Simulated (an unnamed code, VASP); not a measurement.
# Ir in VASP and in the unnamed code

Contents of INCAR:

```
SYSTEM = Ir
PREC     = Accurate       ! precision mode
ENCUT    = 400            ! plane-wave cutoff, eV
EDIFF    = 1E-6           ! SCF threshold, eV
ISMEAR   = -1             ! smearing method
SIGMA    = 0.1            ! smearing width, eV
LREAL    = .False.        ! projectors in reciprocal space
LASPH    = .True.         ! aspherical terms in the spheres
NELM     = 200            ! most SCF steps
ALGO     = Normal         ! electronic algorithm
ISIF     = 2              ! what is computed and relaxed
LWAVE    = .False.        ! write WAVECAR
LCHARG   = .True.         ! write CHGCAR
ISPIN    = 2              ! spin polarisation
MAGMOM   = 2.5            ! initial moments
LORBIT   = 11             ! projections on sites
LMAXMIX  = 4              ! l up to which the mixer works
GGA      = PE             ! functional
LELF     = .True.         ! ELF
LVHAR    = .True.       
NBANDS   = 14             ! bands
GGA_COMPAT= .False.
```

The input KPOINTS:

```
Automatic mesh
0
Gamma
  1 1 1
  0 0 0
```

The input POSCAR:

```
Ir
1.0
    9.0360000000      0.0000000000      0.0000000000
    0.0000000000      9.1364000000      0.0000000000
    0.0000000000      0.0000000000      9.2368000000
Ir
1
Direct
    0.5210000000      0.5105000000      0.4930000000
```

Input for the unnamed code:

```yaml
crystal:
  lattice:
    - [9.036, 0.0, 0.0]
    - [0.0, 9.1364, 0.0]
    - [0.0, 0.0, 9.2368]
  atoms:
    - { symbol: Ir, position: [0.521, 0.5105, 0.493], spin: 2.5 }
kpoints:
  mp_grid: { grid: [1, 1, 1], shift: [0, 0, 0] }
hamiltonian:
  xc: pbe
  pseudopotentials: { kind: paw }
magnetization:
  spin_polarized: true
scf:
  occupations: { method: fermi_dirac, width: 0.1 }
```

Alike in both runs: task single point; functional PBE; k mesh 1 × 1 × 1; occupations fermi-dirac, width 0.1 eV; collinear spin.

```csv
,VASP,unnamed code
version,VASP 6.6.1,unnamed-code development build ahead of 0.2.0
potentials or method,"VASP PAW PBE potentials, release 64 (Ir)","PAW (an earlier, plane waves, scalar-relativistic"
plane-wave cutoff (eV),400,620
```

The unnamed code gave:

- net moment per atom (μB): 3.00
- size of the moment on the site where the two differ most (μB): 3.00

Question: Estimate VASP's values.

Answer: net moment per atom (μB): 3.00; size of the moment on the site where the two differ most (μB): 2.52.

Site moments also hang on the region over which each program counts them. The unnamed code's warnings: reached outside group, stability check not made.

Spin-orbit coupling is off throughout.
